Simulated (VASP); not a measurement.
# GaAs in VASP: notebook

The runs below take GaAs through single point, with PBE+D3(BJ).

Program: VASP 6.6.1. These are calculated values, not measurements. Logs are shortened: lines on timing, memory, paths and dates and some standing lists are left out, and cuts for length are marked.

## 1. The cell of the first run

The cell holds a slab with vacuum, 2 atoms: a = 4.225 Å, b = 4.225 Å, c = 28.000 Å, α = 90.00°, β = 90.00°, γ = 120.00°.

## 2. Single point, PBE+D3(BJ)

INCAR reads:

```
SYSTEM = GaAs
PREC = Accurate ; ENCUT = 400
EDIFF = 1E-6 ; ISMEAR = 0
SIGMA = 0.02 ; LREAL = .FALSE.
LASPH = .TRUE. ; NELM = 120
ALGO = Normal ; ISIF = 2
LWAVE = .FALSE. ; LCHARG = .TRUE.
LDIPOL = .TRUE. ; IDIPOL = 3
DIPOL = 0.5 0.5 0.500 ; GGA = PE
IVDW = 12 ; LELF = .TRUE.
LVHAR = .TRUE. ; LVACPOTAV = .TRUE.
NBANDS = 16 ; GGA_COMPAT = .FALSE.
NELMDL = -8
```

KPOINTS reads:

```
Automatic mesh
0
G
  9 9 1
  0 0 0
```

POSCAR reads:

```
GaAs
1.0
    4.2250000000      0.0000000000      0.0000000000
   -2.1125000000      3.6589573310      0.0000000000
    0.0000000000      0.0000000000     28.0000000000
Ga As
1 1
Direct
    0.3333333333      0.6666666667      0.5051071429
    0.6666666667      0.3333333333      0.4948928571
```

Potentials or basis: VASP PAW PBE potentials, release 64 (Ga_d, As).

Started as:

```sh
$ cat potpaw_PBE.64/Ga_d/POTCAR potpaw_PBE.64/As/POTCAR > POTCAR
$ mpirun -np 1 vasp_std > vasp.out
```

OUTCAR:

```text
SYSTEM = GaAs
   PREC = Accurate
   ENCUT = 400
   EDIFF = 1E-6
   ISMEAR = 0
   LREAL = .FALSE.
   LASPH = .TRUE.
   NELM = 120
   ISIF = 2
   GGA = PE
   IVDW = 12
   NELMDL = -8
 IVDW          = 12

 ion  position               nearest neighbor table
   1  0.333  0.667  0.505-   2 2.46   2 2.46   2 2.46
   2  0.667  0.333  0.495-   1 2.46   1 2.46   1 2.46

  LATTYP: Found a hexagonal cell.
 ALAT       =     4.2250000000
 C/A-ratio  =     6.6272189349

  Lattice vectors:

 A1 = (   4.2250000000,   0.0000000000,   0.0000000000)
 A2 = (  -2.1125000000,   3.6589573310,   0.0000000000)
 A3 = (   0.0000000000,   0.0000000000,  28.0000000000)

Analysis of symmetry for initial positions (statically):
=====================================================================
 Subroutine PRICEL returns:
 Original cell was already a primitive cell.

 Routine SETGRP: Setting up the symmetry group for a
 hexagonal supercell.

 Subroutine GETGRP returns: Found  6 space group operations
 (whereof  6 operations were pure point group operations)
 out of a pool of 24 trial point group operations.

The static configuration has the point symmetry C_3v.

Analysis of symmetry for dynamics (positions and initial velocities):
=====================================================================
 Subroutine PRICEL returns:
 Original cell was already a primitive cell.

 Routine SETGRP: Setting up the symmetry group for a
 hexagonal supercell.

 Subroutine GETGRP returns: Found  6 space group operations
 (whereof  6 operations were pure point group operations)
 out of a pool of 24 trial point group operations.

The dynamic configuration has the point symmetry C_3v.

 Subroutine INISYM returns: Found  6 space group operations
 (whereof  6 operations are pure point group operations),
 and found     1 'primitive' translations

----------------------------------------------------------------------------------------

                                     Primitive cell

  volume of cell :     432.8547

  direct lattice vectors                    reciprocal lattice vectors
     4.225000000  0.000000000  0.000000000     0.236686391  0.136650951  0.000000000
    -2.112500000  3.658957331  0.000000000     0.000000000  0.273301903  0.000000000
     0.000000000  0.000000000 28.000000000     0.000000000  0.000000000  0.035714286

  length of vectors
     4.225000000  4.225000000 28.000000000     0.273301903  0.273301903  0.035714286

  position of ions in fractional coordinates (direct lattice)
     0.333333333  0.666666667  0.505107143
     0.666666667  0.333333333  0.494892857

  ion indices of the primitive-cell ions
   primitive index   ion index
                 1           1
                 2           2

----------------------------------------------------------------------------------------

 KPOINTS: Automatic mesh

Automatic generation of k-mesh.
 Grid dimensions read from file:
 generate k-points for:    9    9    1

 Generating k-lattice:

  Cartesian coordinates                     Fractional coordinates (reciprocal lattice)
     0.026298488  0.015183439  0.000000000     0.111111111 -0.000000000  0.000000000
     0.000000000  0.030366878  0.000000000     0.000000000  0.111111111  0.000000000
     0.000000000  0.000000000  0.035714286     0.000000000  0.000000000  1.000000000

  Length of vectors
     0.030366878  0.030366878  0.035714286

  Shift w.r.t. Gamma in fractional coordinates (k-lattice)
     0.000000000  0.000000000  0.000000000

 Subroutine IBZKPT returns following result:
 ===========================================

 Found     12 irreducible k-points:

 Following reciprocal coordinates:
            Coordinates               Weight
  0.000000  0.000000  0.000000      1.000000
  0.111111  0.000000  0.000000      6.000000
  0.222222  0.000000  0.000000      6.000000
  0.333333 -0.000000  0.000000      6.000000
  0.444444  0.000000  0.000000      6.000000
  0.111111  0.111111  0.000000      6.000000
  0.222222  0.111111  0.000000     12.000000
  0.333333  0.111111  0.000000     12.000000
  0.444444  0.111111  0.000000      6.000000
  0.222222  0.222222  0.000000      6.000000
  0.333333  0.222222  0.000000     12.000000
  0.333333  0.333333  0.000000      2.000000
   k-points           NKPTS =     12   k-points in BZ     NKDIM =     12   number of bands    NBANDS=     16
   number of dos      NEDOS =    301   number of ions     NIONS =      2
   total plane-waves  NPLWV = 150528
   dimension x,y,z NGX =    28 NGY =   28 NGZ =  192
   dimension x,y,z NGXF=    56 NGYF=   56 NGZF=  384
   ions per type =               1   1
   NGX,Y,Z   is equivalent  to a cutoff of  11.02, 11.02, 11.40 a.u.
   NGXF,Y,Z  is equivalent  to a cutoff of  22.03, 22.03, 22.80 a.u.
 SYSTEM =  GaAs
   PREC   = accura    normal or accurate (medium, high low for compatibility)
   ISTART =      0    job   : 0-new  1-cont  2-samecut
   ICHARG =      2    charge: 1-file 2-atom 10-const
   ISPIN  =      1    spin polarized calculation?
   LNONCOLLINEAR =      F non collinear calculations
   LSORBIT =      F    spin-orbit coupling
   LASPH  =      T    aspherical Exc in radial PAW
   ENCUT  =  400.0 eV  29.40 Ry    5.42 a.u.   6.89  6.89 45.66*2*pi/ulx,y,z
   NELM   =    120;   NELMIN=  2; NELMDL= -8     # of ELM steps
   EDIFF  = 0.1E-05   stopping-criterion for ELM
   LREAL  =      F    real-space projection
   EDIFFG = 0.1E-04   stopping-criterion for IOM
   NSW    =      0    number of steps for IOM
   IBRION =     -1    ionic relax: 0-MD 1-quasi-New 2-CG
   NFREE  =      0    steps in history (QN), initial steepest desc. (CG)
   ISIF   =      2    stress and relaxation
   ISYM   =      2    0-nonsym 1-usesym 2-fastsym
   POTIM  = 0.5000    time-step for ionic-motion
   TEBEG  =    0.0;   TEEND  =   0.0 temperature during run
   PSTRESS=    0.0 pullay stress
   NELECT =      18.0000    total number of electrons
   NUPDOWN=      -1.0000    fix difference up-down
   EMIN   =  10.00;   EMAX   =-10.00  energy-range for DOS
   EFERMI =   0.00;   METHOD = LEGACY
   ISMEAR =     0;   SIGMA  =   0.02  broadening in eV -4-tet -1-fermi 0-gaus
   EFERMI_NEDOS =   21; number of points for ismear=-14 and -15
   IALGO  =     38    algorithm
   IMIX   =      4    mixing-type and parameters
     AMIX     =   0.40;   BMIX     =  1.00
     AMIX_MAG =   1.60;   BMIX_MAG =  1.00
  volume/ion in A,a.u.               =     216.43      1460.52
  Fermi-wavevector in a.u.,A,eV,Ry     =   0.567177  1.071808  4.376849  0.321689
  Thomas-Fermi vector in A             =   1.605880
   LORBIT       =      0    0 simple, 1 ext, 2 COOP (PROOUT), +10 PAW based schemes
   GGA     = PE    functional components
   LHFCALC =     F    Hartree Fock is set to
   AEXX    =    0.0000 exact exchange contribution
   IVDW    =    12    specifies the selected vdW correction
   LEPSILON=     F    determine dielectric tensor
   LRPA    =     F    only Hartree local field effects (RPA)
 non-spin polarized calculation
 Gauss-broadening in eV      SIGMA  =   0.02
  energy-cutoff  :      400.00
  volume of cell :      432.85
 maximum number of plane-waves:      7902
 NGX is ok and might be reduce to    28
   NGX = 13   NGY = 13   NGZ = 91

 dipolmoment           0.000000      0.000000      0.000001 electrons x Angstroem

 number of electron      18.0000016 magnetization

 dipolmoment           0.000000      0.000000     -0.030623 electrons x Angstroem

 Free energy of the ion-electron system (eV)
  ---------------------------------------------------
  ext. energy  EPLUGINS =         0.00000000
  ---------------------------------------------------
  free energy    TOTEN  =        -7.33211087 eV

  energy without entropy =       -7.33183225  energy(sigma->0) =       -7.33197156

 E-fermi :  -4.2379     XC(G=0):  -1.5178

 val. band max:       -4.4222047396   @ k =   0.3333   0.2222   0.0000
 cond. band min:      -4.2378769784   @ k =   0.3333   0.3333   0.0000
 fundamental gap:      0.1843277612
 Fermi energy:        -4.2378769784

 k-point     1 :       0.0000    0.0000    0.0000
  band No.  band energies     occupation
      1     -19.1279      2.00000
      2     -19.0289      2.00000
      3     -19.0289      2.00000
      4     -19.0047      2.00000
      5     -19.0047      2.00000
      6     -15.3245      2.00000
[... 8 lines left out ...]
     15       0.8906      0.00000
     16       1.3002      0.00000

 k-point     2 :       0.1111    0.0000    0.0000
  band No.  band energies     occupation
      1     -19.1240      2.00000
      2     -19.0311      2.00000
      3     -19.0276      2.00000
      4     -19.0061      2.00000
      5     -19.0028      2.00000
      6     -15.2282      2.00000
[... 8 lines left out ...]
     15       0.9885      0.00000
     16       1.2907      0.00000

 k-point     3 :       0.2222    0.0000    0.0000
  band No.  band energies     occupation
      1     -19.1145      2.00000
      2     -19.0370      2.00000
      3     -19.0254      2.00000
      4     -19.0094      2.00000
      5     -18.9970      2.00000
      6     -14.9540      2.00000
[... 8 lines left out ...]
     15       1.5273      0.00000
     16       1.6452      0.00000

 k-point     4 :       0.3333   -0.0000    0.0000
  band No.  band energies     occupation
      1     -19.1040      2.00000
      2     -19.0439      2.00000
      3     -19.0241      2.00000
      4     -19.0129      2.00000
      5     -18.9892      2.00000
      6     -14.5640      2.00000
[... 8 lines left out ...]
     15       2.2921      0.00000
     16       2.6720      0.00000
[... 96 lines left out ...]
 k-point    10 :       0.2222    0.2222    0.0000
  band No.  band energies     occupation
      1     -19.0951      2.00000
      2     -19.0496      2.00000
      3     -19.0248      2.00000
      4     -19.0137      2.00000
      5     -18.9870      2.00000
      6     -14.3610      2.00000
[... 8 lines left out ...]
     15       2.5368      0.00000
     16       2.7342      0.00000

 k-point    11 :       0.3333    0.2222    0.0000
  band No.  band energies     occupation
      1     -19.0844      2.00000
      2     -19.0574      2.00000
      3     -19.0251      2.00000
      4     -19.0151      2.00000
      5     -18.9838      2.00000
      6     -14.0783      2.00000
[... 8 lines left out ...]
     15       3.3974      0.00000
     16       3.5379      0.00000

 k-point    12 :       0.3333    0.3333    0.0000
  band No.  band energies     occupation
      1     -19.0717      2.00000
      2     -19.0685      2.00000
      3     -19.0254      2.00000
      4     -19.0154      2.00000
      5     -18.9834      2.00000
      6     -13.9704      2.00000
[... 8 lines left out ...]
     15       3.1355      0.00000
     16       3.5764      0.00000

------------------------ aborting loop because EDIFF is reached ----------------------------------------

 Edisp (eV)   -0.23802

 E8    (eV) :    -0.1130

  FORCE on cell =-STRESS in cart. coord.  units (eV):
  Direction    XX          YY          ZZ          XY          YZ          ZX
  --------------------------------------------------------------------------------------
  -------------------------------------------------------------------------------------
  Total      -2.23796    -2.23796     0.00316     0.00000     0.00000     0.00000
  in kB      -8.28361    -8.28361     0.01171     0.00000     0.00000     0.00000
  external pressure =       -5.52 kB  Pullay stress =        0.00 kB

 VOLUME and BASIS-vectors are now :
 -----------------------------------------------------------------------------
  energy-cutoff  :      400.00
  volume of cell :      432.85
      direct lattice vectors                 reciprocal lattice vectors
     4.225000000  0.000000000  0.000000000     0.236686391  0.136650951  0.000000000
    -2.112500000  3.658957331  0.000000000     0.000000000  0.273301903  0.000000000
     0.000000000  0.000000000 28.000000000     0.000000000  0.000000000  0.035714286

 POSITION                                       TOTAL-FORCE (eV/Angst)
 -----------------------------------------------------------------------------------
     -0.00000      2.43930     14.14300        -0.000000      0.000000      0.220790
      2.11250      1.21965     13.85700         0.000000      0.000000     -0.220790
 -----------------------------------------------------------------------------------
    total drift:                               -0.000000      0.000000     -0.000101

  FREE ENERGIE OF THE ION-ELECTRON SYSTEM (eV)
  ---------------------------------------------------
  free  energy   TOTEN  =        -7.5701300379 eV

  energy  without entropy=       -7.5698514258  energy(sigma->0) =       -7.56999073

 vacuum level on the upper side and lower side of the slab         0.758         1.116
```

It took 68 s on 1 thread of Intel Xeon 8481C, shared host; peak memory 0.41 GiB.

Results:

| Quantity | Value |
| --- | --- |
| Free energy | -7.5701 eV |
| Largest force | 0.221 eV/Å |
| Band gap on the k mesh | zero (bands 9 and 10 overlap by 0.44 eV) |
| Dispersion energy per atom | -0.119 eV |

Forces in eV/Å, atoms in the order of the input:
```
Ga   0.000  0.000  0.221
As   0.000  0.000 -0.221
```

## 3. Single point, PBE+D3(BJ)

This run uses another cell than the first one.

INCAR reads:

```
  ALGO = Normal
  DIPOL = 0.5 0.5 0.500
  EDIFF = 1E-6
  ENCUT = 400
  GGA = PE
  GGA_COMPAT = False
  IDIPOL = 3
  ISIF = 2
  ISMEAR = 0
  IVDW = 12
  LASPH = True
  LCHARG = False
  LDIPOL = True
  LREAL = False
  LWAVE = False
  NBANDS = 16
  NELM = 120
  NELMDL = -8
  PREC = Accurate
  SIGMA = 0.02
```

KPOINTS reads:

```
k-points
0
Gamma
  9 9 1
```

POSCAR reads:

```
GaAs
1.0
    4.1610000000      0.0000000000      0.0000000000
   -2.0805000000      3.6035317051      0.0000000000
    0.0000000000      0.0000000000     28.0000000000
Ga As
1 1
Direct
    0.3333333333      0.6666666667      0.5127500000
    0.6666666667      0.3333333333      0.4872500000
```

Potentials or basis: VASP PAW PBE potentials, release 64 (Ga_d, As).

Started as:

```sh
$ cat potpaw_PBE.64/Ga_d/POTCAR potpaw_PBE.64/As/POTCAR > POTCAR
$ mpirun -np 1 vasp_std > vasp.out
```

Wall time 1.8 min (1 thread of Intel Xeon 8481C, shared host); peak memory 0.4 GiB.

The run converged. Its results:

```yaml
Free_energy: -7.6224 eV
Largest_force: 0.545 eV/Å
Band_gap_on_the_k_mesh: 0.95 eV
Dispersion_energy_per_atom: -0.123 eV
```

Forces on the atoms (eV/Å):
```
Ga   0.000  0.000 -0.545
As   0.000  0.000  0.545
```

Levels at points of the mesh, in eV from the valence-band top:
```csv
k point,band 7,band 8,band 9,band 10,band 11,band 12
"(0.00, 0.00, 0.00)",-2.63,0.00,0.00,0.95,3.13,4.77
```

## 4. Single point, PBE+D3(BJ)

INCAR reads:

```
ALGO = Normal
DIPOL = 0.5 0.5 0.500
EDIFF = 1E-6
ENCUT = 400
GGA = PE
GGA_COMPAT = F
IDIPOL = 3
ISIF = 2
ISMEAR = 0
IVDW = 12
LASPH = T
LCHARG = F
LDIPOL = T
LREAL = F
LWAVE = F
NBANDS = 16
NELM = 120
NELMDL = -8
PREC = Accurate
SIGMA = 0.02
```

KPOINTS is that of step 3.

POSCAR reads:

```
GaAs
1.0
    4.2250000000      0.0000000000      0.0000000000
   -2.1125000000      3.6589573310      0.0000000000
    0.0000000000      0.0000000000     28.0000000000
Ga As
1 1
Direct
    0.3333333333      0.6666666667      0.5025535714
    0.6666666667      0.3333333333      0.4974464286
```

Started as:

```sh
$ cat potpaw_PBE.64/Ga_d/POTCAR potpaw_PBE.64/As/POTCAR > POTCAR
$ mpirun -np 1 vasp_std > vasp.out
```

Wall time 1.9 min (1 thread of Intel Xeon 8481C, shared host); peak memory 0.42 GiB.

Results (log left out):

```
Free energy                : -7.5407 eV
Largest force              : 0.166 eV/Å
Band gap on the k mesh     : zero (bands 9 and 10 overlap by 0.73 eV)
Dispersion energy per atom : -0.119 eV
```

Forces in eV/Å, atoms in the order of the input:
```
Ga   0.000  0.000  0.166
As   0.000  0.000 -0.166
```

Levels at points of the mesh, in eV from the Fermi level:
```tsv
k point	band 5	band 6	band 7	band 8	band 9	band 10	band 11	band 12	band 13	band 14
(0.00, 0.00, 0.00)	-14.90	-11.19	-1.90	-0.94	-0.94	-0.73	4.05	4.23	4.23	4.86
```

## 5. Single point, PBE+D3(BJ)

This run uses another cell than the first one.

INCAR reads:

```
ALGO     = Normal         # electronic algorithm
DIPOL    = 0.5 0.5 0.500
EDIFF    = 1E-6           # SCF threshold, eV
ENCUT    = 400            # plane-wave cutoff, eV
GGA      = PE             # functional
GGA_COMPAT= F            
IDIPOL   = 3            
ISIF     = 2              # what is computed and relaxed
ISMEAR   = 0              # smearing method
IVDW     = 12             # dispersion correction
LASPH    = T              # aspherical terms in the spheres
LCHARG   = F              # write CHGCAR
LDIPOL   = T            
LREAL    = F              # projectors in reciprocal space
LWAVE    = F              # write WAVECAR
NBANDS   = 16             # bands
NELM     = 120            # most SCF steps
NELMDL   = -8           
PREC     = Accurate       # precision mode
SIGMA    = 0.02           # smearing width, eV
```

KPOINTS is that of step 4.

POSCAR reads:

```
GaAs
1.0
    3.9670000000      0.0000000000      0.0000000000
   -1.9835000000      3.4355227768      0.0000000000
    0.0000000000      0.0000000000     28.0000000000
Ga As
1 1
Direct
    0.3333333333      0.6666666667      0.5051071429
    0.6666666667      0.3333333333      0.4948928571
```

Started as:

```sh
$ cat potpaw_PBE.64/Ga_d/POTCAR potpaw_PBE.64/As/POTCAR > POTCAR
$ mpirun -np 1 vasp_std > vasp.out
```

Run time: 1.8 min. Hardware: 1 thread of Intel Xeon 8481C, shared host; peak memory 0.4 GiB.

The run converged. Its results:

| Quantity | Value |
| --- | --- |
| Free energy | -7.6085 eV |
| Largest force | 0.424 eV/Å |
| Band gap on the k mesh | 0.89 eV (least direct gap 1.48 eV) |
| Dispersion energy per atom | -0.138 eV |

Forces on the atoms (eV/Å):
```
Ga   0.000  0.000  0.424
As   0.000  0.000 -0.424
```

Levels at points of the mesh, in eV from the valence-band top:
```tsv
k point	band 6	band 7	band 8	band 9	band 10	band 11	band 12	band 13
(0.00, 0.00, 0.00)	-11.70	-2.37	-0.58	-0.58	0.89	3.84	4.82	4.82
```

## 6. Overview

| cell | gap on the mesh (eV) | largest force (eV/Å) |
| --- | --- | --- |
| a = 4.225, b = 4.225, c = 28.000 Å, angles 90.0, 90.0, 120.0°, 2 atoms, atomic positions A | none | 0.22 |
| a = 4.161, b = 4.161, c = 28.000 Å, angles 90.0, 90.0, 120.0°, 2 atoms, atomic positions B | 0.95 | 0.55 |
| a = 4.225, b = 4.225, c = 28.000 Å, angles 90.0, 90.0, 120.0°, 2 atoms, atomic positions C | none | 0.17 |
| a = 3.967, b = 3.967, c = 28.000 Å, angles 90.0, 90.0, 120.0°, 2 atoms, atomic positions A | 0.89 | 0.42 |

Alike in all rows: task single point; level PBE+D3(BJ); potentials or basis VASP PAW PBE potentials, release 64 (Ga_d, As); no spin polarisation; k mesh 9 × 9 × 1; cutoff (eV) 400; smearing gaussian 0.02 eV.

Total energies depend on the potentials used, so only differences within one code and one set of settings carry meaning.

The gap in the log of VASP goes by the Fermi energy; the results here count the filled bands.